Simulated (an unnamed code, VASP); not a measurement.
GaP: VASP beside the unnamed code

File INCAR:

```
PREC     = Accurate       # precision mode
ENCUT    = 520            # plane-wave cutoff, eV
EDIFF    = 1E-6           # SCF threshold, eV
ISMEAR   = 0              # smearing method
SIGMA    = 0.05           # smearing width, eV
LREAL    = F              # projectors in reciprocal space
LASPH    = T              # aspherical terms in the spheres
NELM     = 80             # most SCF steps
ALGO     = Normal         # electronic algorithm
ISIF     = 2              # what is computed and relaxed
LWAVE    = F              # write WAVECAR
LCHARG   = F              # write CHGCAR
GGA      = CA             # functional
NBANDS   = 26             # bands
```

Contents of KPOINTS:

```
Automatic mesh
0
Gamma
  9 9 9
```

POSCAR

```
GaP
1.0
    1.9465622337      1.1238482296      6.4641942781
   -1.9465622337      1.1238482296      6.4641942781
    0.0000000000     -2.2476964593      6.4641942781
Ga P
2 2
Direct
    0.4359784395      0.4359784395      0.4359784395
    0.5640215605      0.5640215605      0.5640215605
    0.0580350955      0.0580350955      0.0580350955
    0.9419649045      0.9419649045      0.9419649045
```

Input for the unnamed code:

```yaml
crystal:
  lattice:
    - [1.9465622337, 1.1238482296, 6.4641942781]
    - [-1.9465622337, 1.1238482296, 6.4641942781]
    - [0.0, -2.2476964593, 6.4641942781]
  atoms:
    - { symbol: Ga, position: [0.4359784395, 0.4359784395, 0.4359784395] }
    - { symbol: Ga, position: [0.5640215605, 0.5640215605, 0.5640215605] }
    - { symbol: P, position: [0.0580350955, 0.0580350955, 0.0580350955] }
    - { symbol: P, position: [0.9419649045, 0.9419649045, 0.9419649045] }
basis:
  ecutwfc: 420
kpoints:
  mp_grid: { grid: [9, 9, 9] }
hamiltonian:
  xc: lda
  pseudopotentials: { kind: paw, paw: { folder: soft_1 } }
scf:
  occupations: { method: gaussian, width: 0.05 }
output:
  forces: true
  stress: true
  eigenvalues: true
```

Alike in both runs: task single point; functional LDA; k mesh 9 × 9 × 9; occupations gaussian, width 0.05 eV; no spin polarisation.

|  | VASP | unnamed code |
| --- | --- | --- |
| version | VASP 6.6.1 | unnamed code |
| potentials or method | VASP PAW LDA potentials, release 64 (Ga_d, P) | scalar-relativistic, plane waves, PAW |
| plane-wave cutoff (eV) | 520 | 420 |
| valence electrons in the cell | 36 | 36 |

The unnamed code gave:

```
gap on the k mesh at the Fermi level (eV)                     : 0.78
least direct gap on the mesh (eV)                             : 0.99
pressure (GPa)                                                : -5.5
traceless stress, the component that is largest in VASP (GPa) : -0.56
rms of the force components (eV/Å)                            : 0.067
```

**Question.** Estimate VASP's values.

**Answer.** gap on the k mesh at the Fermi level (eV): 0.79; least direct gap on the mesh (eV): 1.00; pressure (GPa): -5.4; traceless stress, the component that is largest in VASP (GPa): -0.62; rms of the force components (eV/Å): 0.079.

The unnamed code warns that its potentials were made for another functional, while VASP's fit it. LDA's correlation is that of Perdew and Zunger in VASP and of Perdew and Wang (1992) in the unnamed code. Atom by atom the forces differ by 0.014 eV/Å (rms over components).

Cost of the runs:

|  | VASP | unnamed code |
| --- | --- | --- |
| wall time | not given | 8.4 s |
| run on | 1 core | 1 thread |
| processor | Intel Xeon Platinum 8259CL (Skylake/Cascade Lake) | Intel Xeon Platinum 8259CL (Skylake/Cascade Lake) |
| launch command | `mpirun -np 1 vasp_std > vasp.out` | `dft run input.yaml --threads 1 --pin off --max-ram 2048MiB --backend cpu --events-out ev --progress --plain --runs-dir out` |

Each time is that of a single run on a shared host, so it is rough. A run may also have computed things that aren't shown. The unnamed code was a development build. These times show the scale of the cost.
